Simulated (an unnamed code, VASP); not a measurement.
One calculation of AlN, two programs

```
Al N
1.0
     3.08887    0.00000    0.00000
    -1.54443    2.67504    0.00000
     0.00000    0.00000    4.94288
Al N
2 2
Cartesian
  0.0000 1.7834 0.0074
  1.5444 0.8917 2.4788
  0.0000 1.7834 1.8956
  1.5444 0.8917 4.3671
```

Alike in both runs: functional LDA; k mesh 12 × 12 × 6; occupations gaussian, width 0.02 eV; no spin polarisation.

The unnamed code relaxed the structure, and its values are those at the end. VASP's run is a single point on that final structure, the one shown.

```csv
,VASP,unnamed code
version,VASP 6.6.1,unnamed code
potentials or method,"VASP PAW LDA potentials, release 64 (Al, N)","scalar-relativistic, plane waves, PAW"
plane-wave cutoff (eV),520,420
valence electrons in the cell,16,16
```

|  | VASP | unnamed code | unnamed code less VASP |
| --- | --- | --- | --- |
| gap on the k mesh at the Fermi level (eV) | 4.42 | 4.42 | -0.007 |
| least direct gap on the mesh (eV) | 4.42 | 4.42 | -0.007 |
| pressure (GPa) | 0.6 | 0.0 | -0.61 |

LDA's correlation is that of Perdew and Zunger in VASP and of Perdew and Wang (1992) in the unnamed code.

Time and hardware:

- unnamed code: 35 s of wall time on 1 thread of an Intel Xeon Platinum 8259CL (Skylake/Cascade Lake), started by `dft run input.yaml --threads 1 --pin off --max-ram 3072MiB --backend cpu --events-out ev --progress --plain --runs-dir out`.

Each time is that of a single run on a shared host, so it is rough. The unnamed code's time covers its whole relaxation, of 7 steps. The unnamed code was a development build. These times show the scale of the cost.
